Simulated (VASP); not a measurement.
# WS2 in VASP: a series of runs

WS2 is run at these levels: PBEsol; tasks: single point.

Program: VASP 6.6.1. These are calculated values, not measurements. Logs are shortened: lines on timing, memory, paths and dates and some standing lists are left out, and cuts for length are marked.

### 1 The cell of the first run

The cell holds a slab with vacuum, 6 atoms: a = 3.143 Å, b = 3.143 Å, c = 21.729 Å, α = 90.00°, β = 90.00°, γ = 120.00°.

### 2 Single point, PBEsol (30.98 Å³/atom)

INCAR reads:

```
PREC = Accurate
ENCUT = 520
EDIFF = 1E-7
ISMEAR = 0
SIGMA = 0.05
LREAL = F
LASPH = T
NELM = 100
ALGO = Normal
ISIF = 2
LWAVE = F
LCHARG = T
GGA = PS
LELF = T
LVHAR = T
NBANDS = 35
```

KPOINTS reads:

```
Automatic mesh
0
Gamma
  12 12 2
```

POSCAR reads:

```
WS2
1.0
    3.1429298544      0.0000000000      0.0000000000
   -1.5714649272      2.7218570963      0.0000000000
    0.0000000000      0.0000000000     21.7286455485
W S
2 4
Direct
    0.3333333333      0.6666666667      0.6345659624
    0.6666666667      0.3333333333      0.3654340376
    0.3333333333      0.6666666667      0.2989660749
    0.6666666667      0.3333333333      0.5680485953
    0.3333333333      0.6666666667      0.4319514047
    0.6666666667      0.3333333333      0.7010339251
```

Potentials or basis: VASP PAW PBE potentials, release 64 (W_sv, S).

Started as:

```console
$ cat potpaw_PBE.64/W_sv/POTCAR potpaw_PBE.64/S/POTCAR > POTCAR
$ mpirun -np 1 vasp_std > vasp.out
```

OUTCAR:

```text
PREC = Accurate
   ENCUT = 520
   EDIFF = 1E-7
   ISMEAR = 0
   LREAL = F
   LASPH = T
   NELM = 100
   ISIF = 2
   GGA = PS

 ion  position               nearest neighbor table
   1  0.333  0.667  0.635-   6 2.32   6 2.32   6 2.32   4 2.32   4 2.32   4 2.32
   2  0.667  0.333  0.365-   3 2.32   3 2.32   3 2.32   5 2.32   5 2.32   5 2.32
   3  0.333  0.667  0.299-   2 2.32   2 2.32   2 2.32
   4  0.667  0.333  0.568-   1 2.32   1 2.32   1 2.32
   5  0.333  0.667  0.432-   2 2.32   2 2.32   2 2.32
   6  0.667  0.333  0.701-   1 2.32   1 2.32   1 2.32

  LATTYP: Found a hexagonal cell.
 ALAT       =     3.1429298544
 C/A-ratio  =     6.9135000000

  Lattice vectors:

 A1 = (   3.1429298544,   0.0000000000,   0.0000000000)
 A2 = (  -1.5714649272,   2.7218570963,   0.0000000000)
 A3 = (   0.0000000000,   0.0000000000,  21.7286455485)

Analysis of symmetry for initial positions (statically):
=====================================================================
 Subroutine PRICEL returns:
 Original cell was already a primitive cell.

 Routine SETGRP: Setting up the symmetry group for a
 hexagonal supercell.

 Subroutine GETGRP returns: Found 12 space group operations
 (whereof 12 operations were pure point group operations)
 out of a pool of 24 trial point group operations.

The static configuration has the point symmetry D_3d.

Analysis of symmetry for dynamics (positions and initial velocities):
=====================================================================
 Subroutine PRICEL returns:
 Original cell was already a primitive cell.

 Routine SETGRP: Setting up the symmetry group for a
 hexagonal supercell.

 Subroutine GETGRP returns: Found 12 space group operations
 (whereof 12 operations were pure point group operations)
 out of a pool of 24 trial point group operations.

The dynamic configuration has the point symmetry D_3d.

 Subroutine INISYM returns: Found 12 space group operations
 (whereof 12 operations are pure point group operations),
 and found     1 'primitive' translations

----------------------------------------------------------------------------------------

                                     Primitive cell

  volume of cell :     185.8800

  direct lattice vectors                    reciprocal lattice vectors
     3.142929854  0.000000000  0.000000000     0.318174457  0.183698108  0.000000000
    -1.571464927  2.721857096  0.000000000     0.000000000  0.367396217  0.000000000
     0.000000000  0.000000000 21.728645549     0.000000000  0.000000000  0.046022197

  length of vectors
     3.142929854  3.142929854 21.728645549     0.367396217  0.367396217  0.046022197

  position of ions in fractional coordinates (direct lattice)
     0.333333333  0.666666667  0.634565962
     0.666666667  0.333333333  0.365434038
     0.333333333  0.666666667  0.298966075
     0.666666667  0.333333333  0.568048595
     0.333333333  0.666666667  0.431951405
     0.666666667  0.333333333  0.701033925

  ion indices of the primitive-cell ions
   primitive index   ion index
                 1           1
                 2           2
                 3           3
                 4           4
                 5           5
                 6           6

----------------------------------------------------------------------------------------

 KPOINTS: Automatic mesh

Automatic generation of k-mesh.
 Grid dimensions read from file:
 generate k-points for:   12   12    2

 Generating k-lattice:

  Cartesian coordinates                     Fractional coordinates (reciprocal lattice)
     0.026514538  0.015308176  0.000000000     0.083333333  0.000000000  0.000000000
     0.000000000  0.030616351  0.000000000     0.000000000  0.083333333  0.000000000
     0.000000000  0.000000000  0.023011098     0.000000000  0.000000000  0.500000000

  Length of vectors
     0.030616351  0.030616351  0.023011098

  Shift w.r.t. Gamma in fractional coordinates (k-lattice)
     0.000000000  0.000000000  0.000000000

 Subroutine IBZKPT returns following result:
 ===========================================

 Found     38 irreducible k-points:

 Following reciprocal coordinates:
            Coordinates               Weight
  0.000000  0.000000  0.000000      1.000000
  0.083333 -0.000000  0.000000      6.000000
  0.166667  0.000000  0.000000      6.000000
  0.250000  0.000000  0.000000      6.000000
  0.333333  0.000000  0.000000      6.000000
  0.416667  0.000000  0.000000      6.000000
[... 16 lines left out ...]
  0.250000  0.000000  0.500000      6.000000
  0.333333  0.000000  0.500000      6.000000
 [... further k-points ...]
   k-points           NKPTS =     38   k-points in BZ     NKDIM =     38   number of bands    NBANDS=     35
   number of dos      NEDOS =    301   number of ions     NIONS =      6
   total plane-waves  NPLWV =  93312
   dimension x,y,z NGX =    24 NGY =   24 NGZ =  162
   dimension x,y,z NGXF=    48 NGYF=   48 NGZF=  324
[... 45 lines left out ...]
 Gauss-broadening in eV      SIGMA  =   0.05
  energy-cutoff  :      520.00
  volume of cell :      185.88
 maximum number of plane-waves:      5038
 NGX is ok and might be reduce to    24

 number of electron      51.9999991 magnetization

 Free energy of the ion-electron system (eV)
  ---------------------------------------------------
  ext. energy  EPLUGINS =         0.00000000
  ---------------------------------------------------
  free energy    TOTEN  =       -49.80518869 eV

  energy without entropy =      -49.80518869  energy(sigma->0) =      -49.80518869

 E-fermi :   2.5258     XC(G=0):  -6.5731

 val. band max:        2.3024593259   @ k =   0.0000   0.0000   0.0000
 cond. band min:       2.7605765201   @ k =   0.3333   0.3333   0.0000
 fundamental gap:      0.4581171942
 Fermi energy:         2.5257832361

 k-point     1 :       0.0000    0.0000    0.0000
  band No.  band energies     occupation
      1     -72.4428      2.00000
      2     -72.4428      2.00000
      3     -36.7896      2.00000
      4     -36.7895      2.00000
      5     -36.6325      2.00000
      6     -36.6325      2.00000
[... 27 lines left out ...]
     34       4.9879      0.00000
     35       6.5268      0.00000

 k-point     2 :       0.0833   -0.0000    0.0000
  band No.  band energies     occupation
      1     -72.4414      2.00000
      2     -72.4414      2.00000
      3     -36.7841      2.00000
      4     -36.7841      2.00000
      5     -36.6616      2.00000
      6     -36.6616      2.00000
[... 27 lines left out ...]
     34       4.8579      0.00000
     35       6.8618      0.00000

 k-point     3 :       0.1667    0.0000    0.0000
  band No.  band energies     occupation
      1     -72.4374      2.00000
      2     -72.4374      2.00000
      3     -36.7693      2.00000
      4     -36.7692      2.00000
      5     -36.7403      2.00000
      6     -36.7403      2.00000
[... 27 lines left out ...]
     34       5.2636      0.00000
     35       7.3083      0.00000

 k-point     4 :       0.2500    0.0000    0.0000
  band No.  band energies     occupation
      1     -72.4320      2.00000
      2     -72.4320      2.00000
      3     -36.8460      2.00000
      4     -36.8460      2.00000
      5     -36.7489      2.00000
      6     -36.7489      2.00000
[... 27 lines left out ...]
     34       5.9819      0.00000
     35       7.9248      0.00000

 k-point     5 :       0.3333    0.0000    0.0000
  band No.  band energies     occupation
      1     -72.4266      2.00000
      2     -72.4266      2.00000
      3     -36.9499      2.00000
      4     -36.9498      2.00000
      5     -36.7285      2.00000
      6     -36.7285      2.00000
[... 638 lines left out ...]
 k-point    22 :       0.1667    0.0000    0.5000
  band No.  band energies     occupation
      1     -72.4374      2.00000
      2     -72.4374      2.00000
      3     -36.7693      2.00000
      4     -36.7692      2.00000
      5     -36.7403      2.00000
      6     -36.7403      2.00000
[... 27 lines left out ...]
     34       5.2636      0.00000
     35       7.3028      0.00000

 k-point    23 :       0.2500    0.0000    0.5000
  band No.  band energies     occupation
      1     -72.4320      2.00000
      2     -72.4320      2.00000
      3     -36.8460      2.00000
      4     -36.8460      2.00000
      5     -36.7489      2.00000
      6     -36.7489      2.00000
[... 27 lines left out ...]
     34       5.9819      0.00000
     35       7.9054      0.00000

 k-point    24 :       0.3333    0.0000    0.5000
  band No.  band energies     occupation
      1     -72.4266      2.00000
      2     -72.4266      2.00000
      3     -36.9499      2.00000
      4     -36.9499      2.00000
      5     -36.7285      2.00000
      6     -36.7285      2.00000
[... 27 lines left out ...]
     34       6.5486      0.00000
     35       8.0759      0.00000

 [... further k-points ...]
[... 5 lines left out ...]
  --------------------------------------------------------------------------------------
  -------------------------------------------------------------------------------------
  Total        7.4155146      7.4155146     17.5932609      0.0000000     -0.0000000     -0.0000000
  in kB       63.9174165     63.9174165    151.6436613      0.0000000     -0.0000000     -0.0000000
  external PRESSURE =      93.1594981 kB  Pullay stress =       0.0000000 kB

 VOLUME and BASIS-vectors are now :
 -----------------------------------------------------------------------------
  energy-cutoff  :      520.00
  volume of cell :      185.88
      direct lattice vectors                 reciprocal lattice vectors
     3.142929854  0.000000000  0.000000000     0.318174457  0.183698108  0.000000000
    -1.571464927  2.721857096  0.000000000     0.000000000  0.367396217  0.000000000
     0.000000000  0.000000000 21.728645549     0.000000000  0.000000000  0.046022197

 POSITION                                       TOTAL-FORCE (eV/Angst)
 -----------------------------------------------------------------------------------
     -0.00000      1.81457     13.78826         0.000000      0.000000      0.019814
      1.57146      0.90729      7.94039        -0.000000      0.000000     -0.019814
     -0.00000      1.81457      6.49613        -0.000000      0.000000     -2.986006
      1.57146      0.90729     12.34293        -0.000000      0.000000     -2.891408
     -0.00000      1.81457      9.38572        -0.000000      0.000000      2.891408
      1.57146      0.90729     15.23252        -0.000000      0.000000      2.986006
 -----------------------------------------------------------------------------------
    total drift:                                0.000000     -0.000000      0.000000

  FREE ENERGIE OF THE ION-ELECTRON SYSTEM (eV)
  ---------------------------------------------------
  free  energy   TOTEN  =       -49.8051886873 eV

  energy  without entropy=      -49.8051886873  energy(sigma->0) =      -49.80518869
```

Wall time 4.3 min (1 thread of AMD EPYC 9R14 (Zen 4), shared host); peak memory 0.37 GiB.

What came out:

```yaml
Free_energy: -49.8052 eV
Largest_force: 2.986 eV/Å
Band_gap_on_the_k_mesh: 0.46 eV (least direct gap 1.55 eV)
```

Forces on the atoms (eV/Å):
```
W    0.000  0.000  0.020
W    0.000  0.000 -0.020
S    0.000  0.000 -2.986
S    0.000  0.000 -2.891
S    0.000  0.000  2.891
S    0.000  0.000  2.986
```

Levels at points of the mesh, in eV from the valence-band top:
| k point | band 23 | band 24 | band 25 | band 26 | band 27 | band 28 | band 29 | band 30 |
| --- | --- | --- | --- | --- | --- | --- | --- | --- |
| (0.00, 0.00, 0.00) | -3.11 | -2.17 | -0.81 | 0.00 | 2.04 | 2.04 | 2.04 | 2.04 |
| (0.50, 0.00, 0.00) | -2.62 | -2.52 | -2.04 | -1.89 | 1.84 | 1.88 | 2.43 | 2.48 |
| (0.00, 0.00, 0.50) | -3.11 | -2.17 | -0.81 | 0.00 | 2.04 | 2.04 | 2.04 | 2.04 |
| (0.50, 0.00, 0.50) | -2.62 | -2.52 | -2.04 | -1.89 | 1.84 | 1.88 | 2.43 | 2.48 |

Caveat: there is no dipole correction, which matters where the two faces differ; the PAW data sets were made with another functional, which shifts forces and pressure a little; spin-orbit coupling is left out, which moves the levels of the heavy elements.

### 3 Single point, PBEsol (30.98 Å³/atom)

INCAR reads:

```
SYSTEM = WS2
ALGO = Normal
EDIFF = 1E-6
ENCUT = 520
GGA = PS
ISIF = 2
ISMEAR = 0
LASPH = .TRUE.
LCHARG = .FALSE.
LREAL = .FALSE.
LWAVE = .FALSE.
NBANDS = 35
NELM = 80
PREC = Accurate
SIGMA = 0.05
```

KPOINTS reads:

```
k-points
0
G
  12 12 2
  0 0 0
```

Changes to POSCAR since step 2:

```diff
@@ -2,5 +2,5 @@
 1.0
-    3.1429298544      0.0000000000      0.0000000000
-   -1.5714649272      2.7218570963      0.0000000000
-    0.0000000000      0.0000000000     21.7286455485
+    2.9789235990      0.0000000000      0.0000000000
+   -1.4894617995      2.5798235127      0.0000000000
+    0.0000000000      0.0000000000     24.1870722697
 W S
```

Potentials or basis: VASP PAW PBE potentials, release 64 (W_sv, S).

Started as:

```console
$ cat potpaw_PBE.64/W_sv/POTCAR potpaw_PBE.64/S/POTCAR > POTCAR
$ mpirun -np 1 vasp_std > vasp.out
```

Wall time 4.6 min (1 thread of AMD EPYC 9R14 (Zen 4), shared host); peak memory 0.37 GiB.

It converged, with:

```
Free energy            : -49.8595 eV
Largest force          : 0.550 eV/Å
Band gap on the k mesh : 1.51 eV (least direct gap 2.40 eV)
```

Forces in eV/Å, atoms in the order of the input:
```
W    0.000  0.000 -0.003
W    0.000  0.000  0.003
S    0.000  0.000 -0.548
S    0.000  0.000 -0.550
S    0.000  0.000  0.550
S    0.000  0.000  0.548
```

Levels at points of the mesh, in eV from the valence-band top:
```
           k point  band 24  band 25  band 26  band 27  band 28  band 29
(0.00, 0.00, 0.00)    -1.10    -1.10    -0.43     3.47     3.47     3.48
(0.50, 0.00, 0.00)    -1.14    -0.78    -0.72     3.44     3.68     3.90
(0.00, 0.00, 0.50)    -1.10    -1.10    -0.43     3.47     3.47     3.48
(0.50, 0.00, 0.50)    -1.14    -0.78    -0.72     3.44     3.68     3.90
```

Caveat: there is no dipole correction, which matters where the two faces differ; the PAW data sets were made with another functional, which shifts forces and pressure a little; spin-orbit coupling is left out, which moves the levels of the heavy elements.

### 4 Single point, PBEsol (30.98 Å³/atom)

INCAR reads:

```
SYSTEM = WS2
PREC = Accurate
ENCUT = 520
EDIFF = 1E-6
ISMEAR = 0
SIGMA = 0.05
LREAL = .FALSE.
LASPH = .TRUE.
NELM = 60
ALGO = Normal
ISIF = 2
LWAVE = .FALSE.
LCHARG = .FALSE.
GGA = PS
NBANDS = 35
```

KPOINTS reads:

```
regular mesh
0
G
  12 12 2
  0 0 0
```

Changes to POSCAR since step 3:

```diff
@@ -2,5 +2,5 @@
 1.0
-    2.9789235990      0.0000000000      0.0000000000
-   -1.4894617995      2.5798235127      0.0000000000
-    0.0000000000      0.0000000000     24.1870722697
+    3.0598311526      0.0000000000      0.0000000000
+   -1.5299155763      2.6498915095      0.0000000000
+    0.0000000000      0.0000000000     22.9248819634
 W S
```

Started as:

```console
$ cat potpaw_PBE.64/W_sv/POTCAR potpaw_PBE.64/S/POTCAR > POTCAR
$ mpirun -np 1 vasp_std > vasp.out
```

Run time: 4.4 min. Hardware: 1 thread of AMD EPYC 9R14 (Zen 4), shared host; peak memory 0.37 GiB.

It converged, with:

- Free energy: -50.0996 eV
- Largest force: 1.762 eV/Å
- Band gap on the k mesh: 1.57 eV (least direct gap 2.12 eV)

Forces in eV/Å, atoms in the order of the input:
```
W    0.000  0.000  0.005
W    0.000  0.000 -0.005
S    0.000  0.000 -1.762
S    0.000  0.000 -1.733
S    0.000  0.000  1.733
S    0.000  0.000  1.762
```

Levels at points of the mesh, in eV from the valence-band top:
```csv
k point,band 24,band 25,band 26,band 27,band 28,band 29
"(0.00, 0.00, 0.00)",-1.99,-0.78,0.00,2.90,2.90,2.91
"(0.50, 0.00, 0.00)",-1.45,-1.41,-1.35,3.01,3.03,3.32
"(0.00, 0.00, 0.50)",-1.99,-0.78,0.00,2.90,2.90,2.91
"(0.50, 0.00, 0.50)",-1.45,-1.41,-1.35,3.01,3.03,3.32
```

Caveat: there is no dipole correction, which matters where the two faces differ; the PAW data sets were made with another functional, which shifts forces and pressure a little; spin-orbit coupling is left out, which moves the levels of the heavy elements.

### 5 Single point, PBEsol (32.33 Å³/atom)

This run uses another cell than the first one.

INCAR reads:

```
PREC     = Accurate       # precision mode
ENCUT    = 520            # plane-wave cutoff, eV
EDIFF    = 1E-6           # SCF threshold, eV
ISMEAR   = 0              # smearing method
SIGMA    = 0.05           # smearing width, eV
LREAL    = False          # projectors in reciprocal space
LASPH    = True           # aspherical terms in the spheres
NELM     = 60             # most SCF steps
ALGO     = Normal         # electronic algorithm
ISIF     = 2              # what is computed and relaxed
LWAVE    = False          # write WAVECAR
LCHARG   = False          # write CHGCAR
GGA      = PS             # functional
NBANDS   = 35             # bands
```

KPOINTS reads:

```
regular mesh
0
Gamma
  12 12 2
```

Changes to POSCAR since step 4:

```diff
@@ -2,5 +2,5 @@
 1.0
-    3.0598311526      0.0000000000      0.0000000000
-   -1.5299155763      2.6498915095      0.0000000000
-    0.0000000000      0.0000000000     22.9248819634
+    3.0622437235      0.0000000000      0.0000000000
+   -1.5311218617      2.6519808571      0.0000000000
+    0.0000000000      0.0000000000     23.8839699214
 W S
```

Started as:

```console
$ cat potpaw_PBE.64/W_sv/POTCAR potpaw_PBE.64/S/POTCAR > POTCAR
$ mpirun -np 1 vasp_std > vasp.out
```

It took 4.4 min on 1 thread of AMD EPYC 9R14 (Zen 4), shared host; peak memory 0.38 GiB.

Results (log left out):

* Free energy: -50.3654 eV
* Largest force: 0.252 eV/Å
* Band gap on the k mesh: 1.65 eV (least direct gap 2.31 eV)

Forces on the atoms (eV/Å):
```
W    0.000  0.000 -0.001
W    0.000  0.000  0.001
S    0.000  0.000 -0.250
S    0.000  0.000 -0.252
S    0.000  0.000  0.252
S    0.000  0.000  0.250
```

Levels at points of the mesh, in eV from the valence-band top:
| k point | band 24 | band 25 | band 26 | band 27 | band 28 | band 29 |
| --- | --- | --- | --- | --- | --- | --- |
| (0.00, 0.00, 0.00) | -1.38 | -0.73 | -0.07 | 3.18 | 3.18 | 3.18 |
| (0.50, 0.00, 0.00) | -1.08 | -1.04 | -0.98 | 3.39 | 3.40 | 3.43 |
| (0.00, 0.00, 0.50) | -1.38 | -0.73 | -0.07 | 3.18 | 3.18 | 3.18 |
| (0.50, 0.00, 0.50) | -1.08 | -1.04 | -0.98 | 3.39 | 3.40 | 3.43 |

Caveat: there is no dipole correction, which matters where the two faces differ; the PAW data sets were made with another functional, which shifts forces and pressure a little; spin-orbit coupling is left out, which moves the levels of the heavy elements.

### 6 The runs side by side

| cell | gap on the mesh (eV) | largest force (eV/Å) |
| --- | --- | --- |
| a = 3.143, b = 3.143, c = 21.729 Å, angles 90.0, 90.0, 120.0°, 6 atoms | 0.46 | 2.99 |
| a = 2.979, b = 2.979, c = 24.187 Å, angles 90.0, 90.0, 120.0°, 6 atoms | 1.51 | 0.55 |
| a = 3.060, b = 3.060, c = 22.925 Å, angles 90.0, 90.0, 120.0°, 6 atoms | 1.57 | 1.76 |
| a = 3.062, b = 3.062, c = 23.884 Å, angles 90.0, 90.0, 120.0°, 6 atoms | 1.65 | 0.25 |

Alike in all rows: task single point; level PBEsol; potentials or basis VASP PAW PBE potentials, release 64 (W_sv, S); no spin polarisation; k mesh 12 × 12 × 2; cutoff (eV) 520; smearing gaussian 0.05 eV.

Caveats: there is no dipole correction, which matters where the two faces differ; the PAW data sets were made with another functional, which shifts forces and pressure a little; spin-orbit coupling is left out, which moves the levels of the heavy elements.

Absolute energies hang on the potentials; compare differences alone.
